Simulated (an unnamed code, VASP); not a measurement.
**Two plane-wave programs on TaSi2**

The input POSCAR:

```
TaSi2
1.0
    4.5409691634      0.0000000000      0.0000000000
   -2.2704845817      3.9325946533      0.0000000000
    0.0000000000      0.0000000000      6.7186242801
Ta Si
3 6
Direct
    0.5000000000      0.0000000000      0.0000000000
    0.5000000000      0.5000000000      0.6666666667
    0.0000000000      0.5000000000      0.3333333333
    0.1582725695      0.3165451391      0.0000000000
    0.8417274305      0.1582725695      0.6666666667
    0.6834548609      0.8417274305      0.3333333333
    0.8417274305      0.6834548609      0.0000000000
    0.1582725695      0.8417274305      0.6666666667
    0.3165451391      0.1582725695      0.3333333333
```

INCAR.step1

```
PREC = Accurate
ENCUT = 550
ISMEAR = 0
SIGMA = 0.15
LREAL = False
LASPH = True
NELM = 120
NBANDS = 38
GGA = PE
ALGO = Normal
EDIFF = 1E-5
LWAVE = True
LCHARG = False
GGA_COMPAT = False
```

The input INCAR.step2:

```
PREC = Accurate
ENCUT = 550
EDIFF = 1E-6
ISMEAR = 0
SIGMA = 0.15
LREAL = False
LASPH = True
NELM = 120
ALGO = Normal
ISIF = 2
LWAVE = False
LCHARG = True
METAGGA = R2SCAN
LMIXTAU = True
LELF = True
LVHAR = True
NBANDS = 38
ISTART = 1
GGA_COMPAT = False
```

File KPOINTS:

```
Automatic mesh
0
Gamma
  12 12 6
```

Input for the unnamed code:

```yaml
crystal:
  lattice:
    - [4.5409691634, 0.0, 0.0]
    - [-2.2704845817, 3.9325946533, 0.0]
    - [0.0, 0.0, 6.7186242801]
  atoms:
    - { symbol: Ta, position: [0.5, 0.0, 0.0] }
    - { symbol: Ta, position: [0.5, 0.5, 0.6666666667] }
    - { symbol: Ta, position: [0.0, 0.5, 0.3333333333] }
    - { symbol: Si, position: [0.1582725695, 0.3165451391, 0.0] }
    - { symbol: Si, position: [0.8417274305, 0.1582725695, 0.6666666667] }
    - { symbol: Si, position: [0.6834548609, 0.8417274305, 0.3333333333] }
    - { symbol: Si, position: [0.8417274305, 0.6834548609, 0.0] }
    - { symbol: Si, position: [0.1582725695, 0.8417274305, 0.6666666667] }
    - { symbol: Si, position: [0.3165451391, 0.1582725695, 0.3333333333] }
basis:
  ecutwfc: 500
kpoints:
  mp_grid: { grid: [12, 12, 6] }
hamiltonian:
  xc: r2scan
scf:
  occupations: { method: gaussian, width: 0.15 }
output:
  forces: true
  stress: true
  eigenvalues: true
```

Change from the starting cell: strain -0.050 along x and y, +0.025 along z, atoms carried along.

Alike in both runs: task single point; functional r2SCAN; k mesh 12 × 12 × 6; occupations gaussian, width 0.15 eV; no spin polarisation.

|  | VASP | unnamed code |
| --- | --- | --- |
| version | VASP 6.6.1 | unnamed code |
| potentials or method | VASP PAW PBE potentials, release 64 (Ta_pv, Si) | scalar-relativistic, plane waves, PAW |
| plane-wave cutoff (eV) | 550 | 500 |
| valence electrons in the cell | 57 | 63 |

|  | VASP | unnamed code | unnamed code less VASP |
| --- | --- | --- | --- |
| gap on the k mesh at the Fermi level (eV) | none | none | - |
| pressure (GPa) | 18.0 | 17.6 | -0.40 |
| traceless stress, the component that is largest in VASP (GPa) | -18.01 | -18.02 | -0.014 |
| rms of the force components (eV/Å) | 0.185 | 0.190 | +0.0044 |

VASP's potentials were made for PBE, not for r2SCAN. Atom by atom the forces differ by 0.004 eV/Å (rms over components). A gap of «none» marks a metal or a gap that the smearing closes. VASP's potentials hold 57 valence electrons a cell and the unnamed code's 63, so a difference there can come from the potentials and not from the codes.

Neither program's run includes spin-orbit coupling.

Cost of the runs:

|  | unnamed code | VASP |
| --- | --- | --- |
| wall time | 29 s | not given |
| run on | 2 threads | 1 core |
| processor | Intel Xeon Platinum 8259CL (Skylake/Cascade Lake) | virtual AMD Turin |
| launch command | `dft run input.yaml --threads 2 --pin off --max-ram 5120MiB --backend cpu --events-out ev --progress --plain --runs-dir out` | `mpirun -np 1 vasp_std > vasp.out` |

Each run was timed once on a shared host, so it is rough. A run may also have computed things that aren't shown. The unnamed code was a development build.
